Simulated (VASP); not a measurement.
# Be2Se (P4/nmm) in VASP: single point with PBE

Aim: the single point of Be2Se with PBE.

All numbers are computed with VASP 6.6.1; they aren't measurements. Logs are shortened: lines on timing, memory, paths and dates and some standing lists are left out, and cuts for length are marked.

## (1) The cell of the first run

Symmetry: P4/nmm, No. 129, tetragonal system. The conventional cell has a = 3.233 Å, b = 3.233 Å, c = 8.130 Å, α = 90.00°, β = 90.00°, γ = 90.00°. Within 3.0 Å of Be (site symmetry -4m2) lie 8 Be at 2.29 to 2.35 Å and 4 Se at 2.90 Å. Be (site symmetry 4mm) has 4 Be at 2.35 Å and 4 Se at 2.39 Å within 3.1 Å. Within 3.3 Å of Se (site symmetry 4mm) lie 8 Be at 2.39 to 2.90 Å and 4 Se at 3.23 Å.

## (2) Single point, PBE

Input file INCAR:

```
SYSTEM = Be2Se
PREC     = Accurate       ! precision mode
ENCUT    = 600            ! plane-wave cutoff, eV
EDIFF    = 1E-6           ! SCF threshold, eV
ISMEAR   = 0              ! smearing method
SIGMA    = 0.1            ! smearing width, eV
LREAL    = .False.        ! projectors in reciprocal space
LASPH    = .True.         ! aspherical terms in the spheres
NELM     = 120            ! most SCF steps
ALGO     = Normal         ! electronic algorithm
ISIF     = 2              ! what is computed and relaxed
LWAVE    = .False.        ! write WAVECAR
LCHARG   = .True.         ! write CHGCAR
GGA      = PE             ! functional
LELF     = .True.         ! ELF
LVHAR    = .True.       
NBANDS   = 19             ! bands
GGA_COMPAT= .False.
```

Input file KPOINTS:

```
Automatic mesh
0
Gamma
  6 6 2
  0 0 0
```

Input file POSCAR:

```
Be2Se
1.0
    3.2329623954      0.0000000000      0.0000000000
    0.0000000000      3.2329623954      0.0000000000
    0.0000000000      0.0000000000      8.1295417437
Be Se
4 2
Direct
    0.5000000000      0.5000000000      0.0000000000
    0.5000000000      0.0000000000      0.7899428286
    0.0000000000      0.0000000000      0.0000000000
    0.0000000000      0.5000000000      0.2100571714
    0.5000000000      0.0000000000      0.2967280329
    0.0000000000      0.5000000000      0.7032719671
```

Potentials or basis: VASP PAW PBE potentials, release 64 (Be, Se).

Run with:

```
> cat potpaw_PBE.64/Be/POTCAR potpaw_PBE.64/Se/POTCAR > POTCAR
> mpirun -np 1 vasp_std > vasp.out
```

OUTCAR:

```text
SYSTEM = Be2Se
   PREC = Accurate
   ENCUT = 600
   EDIFF = 1E-6
   ISMEAR = 0
   LREAL = .False.
   LASPH = .True.
   NELM = 120
   ISIF = 2
   GGA = PE

 ion  position               nearest neighbor table
   1  0.500  0.500  0.000-   3 2.29   3 2.29   3 2.29   3 2.29   2 2.35   4 2.35   4 2.35   2 2.35

   2  0.500  0.000  0.790-   1 2.35   3 2.35   1 2.35   3 2.35   6 2.39   6 2.39   6 2.39   6 2.39

   3  0.000  0.000  0.000-   1 2.29   1 2.29   1 2.29   1 2.29   4 2.35   4 2.35   2 2.35   2 2.35

   4  0.000  0.500  0.210-   1 2.35   3 2.35   3 2.35   1 2.35   5 2.39   5 2.39   5 2.39   5 2.39

   5  0.500  0.000  0.297-   4 2.39   4 2.39   4 2.39   4 2.39
   6  0.000  0.500  0.703-   2 2.39   2 2.39   2 2.39   2 2.39

  LATTYP: Found a simple tetragonal cell.
 ALAT       =     3.2329623954
 C/A-ratio  =     2.5145797413

  Lattice vectors:

 A1 = (   3.2329623954,   0.0000000000,   0.0000000000)
 A2 = (   0.0000000000,   3.2329623954,   0.0000000000)
 A3 = (   0.0000000000,   0.0000000000,   8.1295417437)

Analysis of symmetry for initial positions (statically):
=====================================================================
 Subroutine PRICEL returns:
 Original cell was already a primitive cell.

 Routine SETGRP: Setting up the symmetry group for a
 simple tetragonal supercell.

 Subroutine GETGRP returns: Found 16 space group operations
 (whereof  8 operations were pure point group operations)
 out of a pool of 16 trial point group operations.

The static configuration has the point symmetry D_2d.
 The point group associated with its full space group is D_4h.

Analysis of symmetry for dynamics (positions and initial velocities):
=====================================================================
 Subroutine PRICEL returns:
 Original cell was already a primitive cell.

 Routine SETGRP: Setting up the symmetry group for a
 simple tetragonal supercell.

 Subroutine GETGRP returns: Found 16 space group operations
 (whereof  8 operations were pure point group operations)
 out of a pool of 16 trial point group operations.

The dynamic configuration has the point symmetry D_2d.
 The point group associated with its full space group is D_4h.

 Subroutine INISYM returns: Found 16 space group operations
 (whereof  8 operations are pure point group operations),
 and found     1 'primitive' translations

----------------------------------------------------------------------------------------

                                     Primitive cell

  volume of cell :      84.9703

  direct lattice vectors                    reciprocal lattice vectors
     3.232962395  0.000000000  0.000000000     0.309313836  0.000000000  0.000000000
     0.000000000  3.232962395  0.000000000     0.000000000  0.309313836  0.000000000
     0.000000000  0.000000000  8.129541744     0.000000000  0.000000000  0.123008164

  length of vectors
     3.232962395  3.232962395  8.129541744     0.309313836  0.309313836  0.123008164

  position of ions in fractional coordinates (direct lattice)
     0.500000000  0.500000000  0.000000000
     0.500000000  0.000000000  0.789942829
     0.000000000  0.000000000  0.000000000
     0.000000000  0.500000000  0.210057171
     0.500000000  0.000000000  0.296728033
     0.000000000  0.500000000  0.703271967

  ion indices of the primitive-cell ions
   primitive index   ion index
                 1           1
                 2           2
                 3           3
                 4           4
                 5           5
                 6           6

----------------------------------------------------------------------------------------

 KPOINTS: Automatic mesh

Automatic generation of k-mesh.
 Grid dimensions read from file:
 generate k-points for:    6    6    2

 Generating k-lattice:

  Cartesian coordinates                     Fractional coordinates (reciprocal lattice)
     0.051552306  0.000000000  0.000000000     0.166666667  0.000000000  0.000000000
     0.000000000  0.051552306  0.000000000     0.000000000  0.166666667  0.000000000
     0.000000000  0.000000000  0.061504082     0.000000000  0.000000000  0.500000000

  Length of vectors
     0.051552306  0.051552306  0.061504082

  Shift w.r.t. Gamma in fractional coordinates (k-lattice)
     0.000000000  0.000000000  0.000000000

 Subroutine IBZKPT returns following result:
 ===========================================

 Found     20 irreducible k-points:

 Following reciprocal coordinates:
            Coordinates               Weight
  0.000000  0.000000  0.000000      1.000000
  0.166667  0.000000  0.000000      4.000000
  0.333333  0.000000  0.000000      4.000000
  0.500000  0.000000  0.000000      2.000000
  0.166667  0.166667  0.000000      4.000000
  0.333333  0.166667  0.000000      8.000000
[... 12 lines left out ...]
  0.500000  0.333333  0.500000      4.000000
  0.500000  0.500000  0.500000      1.000000
   k-points           NKPTS =     20   k-points in BZ     NKDIM =     20   number of bands    NBANDS=     19
   number of dos      NEDOS =    301   number of ions     NIONS =      6
   total plane-waves  NPLWV =  54880
   dimension x,y,z NGX =    28 NGY =   28 NGZ =   70
   dimension x,y,z NGXF=    56 NGYF=   56 NGZF=  140
   ions per type =               4   2
   NGX,Y,Z   is equivalent  to a cutoff of  14.40, 14.40, 14.31 a.u.
   NGXF,Y,Z  is equivalent  to a cutoff of  28.80, 28.80, 28.63 a.u.
 SYSTEM =  Be2Se
   PREC   = accura    normal or accurate (medium, high low for compatibility)
   ISTART =      0    job   : 0-new  1-cont  2-samecut
   ICHARG =      2    charge: 1-file 2-atom 10-const
   ISPIN  =      1    spin polarized calculation?
   LNONCOLLINEAR =      F non collinear calculations
   LSORBIT =      F    spin-orbit coupling
   LASPH  =      T    aspherical Exc in radial PAW
   ENCUT  =  600.0 eV  44.10 Ry    6.64 a.u.   6.46  6.46 16.24*2*pi/ulx,y,z
   NELM   =    120;   NELMIN=  2; NELMDL= -5     # of ELM steps
   EDIFF  = 0.1E-05   stopping-criterion for ELM
   LREAL  =      F    real-space projection
   EDIFFG = 0.1E-04   stopping-criterion for IOM
   NSW    =      0    number of steps for IOM
   IBRION =     -1    ionic relax: 0-MD 1-quasi-New 2-CG
   NFREE  =      0    steps in history (QN), initial steepest desc. (CG)
   ISIF   =      2    stress and relaxation
   ISYM   =      2    0-nonsym 1-usesym 2-fastsym
   POTIM  = 0.5000    time-step for ionic-motion
   TEBEG  =    0.0;   TEEND  =   0.0 temperature during run
   PSTRESS=    0.0 pullay stress
   NELECT =      20.0000    total number of electrons
   NUPDOWN=      -1.0000    fix difference up-down
   EMIN   =  10.00;   EMAX   =-10.00  energy-range for DOS
   EFERMI =   0.00;   METHOD = LEGACY
   ISMEAR =     0;   SIGMA  =   0.10  broadening in eV -4-tet -1-fermi 0-gaus
   EFERMI_NEDOS =   21; number of points for ismear=-14 and -15
   IALGO  =     38    algorithm
   IMIX   =      4    mixing-type and parameters
     AMIX     =   0.40;   BMIX     =  1.00
     AMIX_MAG =   1.60;   BMIX_MAG =  1.00
  volume/ion in A,a.u.               =      14.16        95.57
  Fermi-wavevector in a.u.,A,eV,Ry     =   1.010793  1.910122 13.901116  1.021703
  Thomas-Fermi vector in A             =   2.143804
   LORBIT       =      0    0 simple, 1 ext, 2 COOP (PROOUT), +10 PAW based schemes
   GGA     = PE    functional components
   LHFCALC =     F    Hartree Fock is set to
   AEXX    =    0.0000 exact exchange contribution
   IVDW    =     0    specifies the selected vdW correction
   LEPSILON=     F    determine dielectric tensor
   LRPA    =     F    only Hartree local field effects (RPA)
 non-spin polarized calculation
 Gauss-broadening in eV      SIGMA  =   0.10
  energy-cutoff  :      600.00
  volume of cell :       84.97
 maximum number of plane-waves:      2857
 NGX is ok and might be reduce to    28

 number of electron      20.0000001 magnetization

 Free energy of the ion-electron system (eV)
  ---------------------------------------------------
  ext. energy  EPLUGINS =         0.00000000
  ---------------------------------------------------
  free energy    TOTEN  =       -20.85304058 eV

  energy without entropy =      -20.83805461  energy(sigma->0) =      -20.84554759

 E-fermi :   4.9303     XC(G=0):  -9.7428

 val. band max:        4.9103743261   @ k =   0.5000   0.5000   0.0000
 cond. band min:       4.9626612236   @ k =   0.5000   0.0000   0.0000
 fundamental gap:      0.0522868975
 Fermi energy:         4.9303017493

 k-point     1 :       0.0000    0.0000    0.0000
  band No.  band energies     occupation
      1      -9.9731      2.00000
      2      -9.6527      2.00000
      3      -3.4354      2.00000
      4      -0.1084      2.00000
      5       2.6727      2.00000
      6       2.7596      2.00000
[... 11 lines left out ...]
     18      12.8243      0.00000
     19      12.8243      0.00000

 k-point     2 :       0.1667    0.0000    0.0000
  band No.  band energies     occupation
      1      -9.7204      2.00000
      2      -9.4183      2.00000
      3      -3.1432      2.00000
      4       0.0284      2.00000
      5       1.0613      2.00000
      6       1.3248      2.00000
[... 11 lines left out ...]
     18      11.8200      0.00000
     19      12.9082      0.00000

 k-point     3 :       0.3333    0.0000    0.0000
  band No.  band energies     occupation
      1      -9.0855      2.00000
      2      -8.8661      2.00000
      3      -2.4383      2.00000
      4      -1.6083      2.00000
      5      -0.8711      2.00000
      6       0.8673      2.00000
[... 346 lines left out ...]
      1      -7.6822      2.00000
      2      -7.6822      2.00000
      3      -1.7379      2.00000
      4      -1.7379      2.00000
      5      -0.2178      2.00000
      6      -0.2178      2.00000
[... 11 lines left out ...]
     18      11.6401      0.00000
     19      13.4495      0.00000

 k-point    20 :       0.5000    0.5000    0.5000
  band No.  band energies     occupation
      1      -7.2548      2.00000
      2      -7.2548      2.00000
      3      -1.2040      2.00000
      4      -1.2040      2.00000
      5      -1.1889      2.00000
      6      -1.1889      2.00000
[... 11 lines left out ...]
     18      11.6693      0.00000
     19      14.2158      0.00000

------------------------ aborting loop because EDIFF is reached ----------------------------------------

  FORCE on cell =-STRESS in cart. coord.  units (eV):
  Direction    XX          YY          ZZ          XY          YZ          ZX
  --------------------------------------------------------------------------------------
  -------------------------------------------------------------------------------------
  Total       -0.4422445     -0.4422445      0.4731200      0.0000000      0.0000000      0.0000000
  in kB       -8.3388401     -8.3388401      8.9210206      0.0000000      0.0000000      0.0000000
  external PRESSURE =      -2.5855532 kB  Pullay stress =       0.0000000 kB

 VOLUME and BASIS-vectors are now :
 -----------------------------------------------------------------------------
  energy-cutoff  :      600.00
  volume of cell :       84.97
      direct lattice vectors                 reciprocal lattice vectors
     3.232962395  0.000000000  0.000000000     0.309313836  0.000000000  0.000000000
     0.000000000  3.232962395  0.000000000     0.000000000  0.309313836  0.000000000
     0.000000000  0.000000000  8.129541744     0.000000000  0.000000000  0.123008164

 POSITION                                       TOTAL-FORCE (eV/Angst)
 -----------------------------------------------------------------------------------
      1.61648      1.61648      0.00000        -0.000000     -0.000000      0.000000
      1.61648      0.00000      6.42187         0.000000     -0.000000      0.066455
      0.00000      0.00000      0.00000         0.000000     -0.000000      0.000000
      0.00000      1.61648      1.70767        -0.000000     -0.000000     -0.066455
      1.61648      0.00000      2.41226        -0.000000     -0.000000      0.077278
      0.00000      1.61648      5.71728         0.000000      0.000000     -0.077278
 -----------------------------------------------------------------------------------
    total drift:                                0.000000     -0.000000     -0.000000

  FREE ENERGIE OF THE ION-ELECTRON SYSTEM (eV)
  ---------------------------------------------------
  free  energy   TOTEN  =       -20.8530405840 eV

  energy  without entropy=      -20.8380546053  energy(sigma->0) =      -20.84554759
```

Run time: 55 s. Hardware: 1 thread of Intel Xeon 8481C, shared host; peak memory 0.23 GiB.

What came out:

```
Free energy            : -20.8530 eV
Pressure               : -0.3 GPa
Largest force          : 0.077 eV/Å
Band gap on the k mesh : zero (bands 10 and 11 overlap by 1.64 eV)
```

Forces on the atoms (eV/Å):
```
Be   0.000  0.000  0.000
Be   0.000  0.000  0.066
Be   0.000  0.000  0.000
Be   0.000  0.000 -0.066
Se   0.000  0.000  0.077
Se   0.000  0.000 -0.077
```

Caveat: the k points lie up to 0.39 Å⁻¹ apart, too coarse for converged energies and pressures of a metal; this functional lacks dispersion, which binds layers or chains, so the pressure and a relaxed spacing across them are unreliable.

The gap in the log of VASP goes by the Fermi energy; the results here count the filled bands.